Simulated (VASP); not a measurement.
CdF2:

```
CELL_PARAMETERS angstrom
0.00000 2.69418 2.69418
2.69418 0.00000 2.69418
2.69418 2.69418 0.00000
ATOMIC_POSITIONS crystal
Cd 0.00000 0.00000 0.00000
F 0.25000 0.25000 0.25000
F 0.75000 0.75000 0.75000
```

Base run:

| Property | Result |
| --- | --- |
| Program | VASP 6.6.1 |
| Functional | r2SCAN |
| Potentials or basis | VASP PAW PBE potentials, release 64 (Cd, F) |
| Cutoff | 660 eV |
| k mesh | 6 × 6 × 6 |
| Occupations | gaussian, width 0.01 eV |
| Spin | no spin polarisation |

Its results: band gap on the k mesh 3.77 eV (least direct gap 4.26 eV); pressure 0.7 GPa.

**Question.** The run is repeated on the same cell with these changes: k mesh from 6 × 6 × 6, through Γ to 6 × 6 × 6, shifted; further incar settings from ALGO = Normal; EDIFF = 1e-06; NBANDS = 20 to ALGO = Normal; EDIFF = 1e-06; NBANDS = 20; ISYM = 0. What comes out?

**Answer.** Band gap on the k mesh 4.05 eV (least direct gap 4.51 eV); pressure 0.7 GPa.

Caveats: the PAW data sets were made with another functional, which shifts forces and pressure a little; a shifted mesh leaves out Γ, where band edges can lie (at least some runs).

A k mesh can miss the band edges.

Of two timed runs behind this (r2SCAN single point; inputs of 3 atoms), the shorter took 42 s of wall time and the longer 12 min, on one MPI rank of Intel Xeon 8259CL. Launch command: `mpirun -np 1 vasp_std > vasp.out`. The hosts were shared with other jobs.
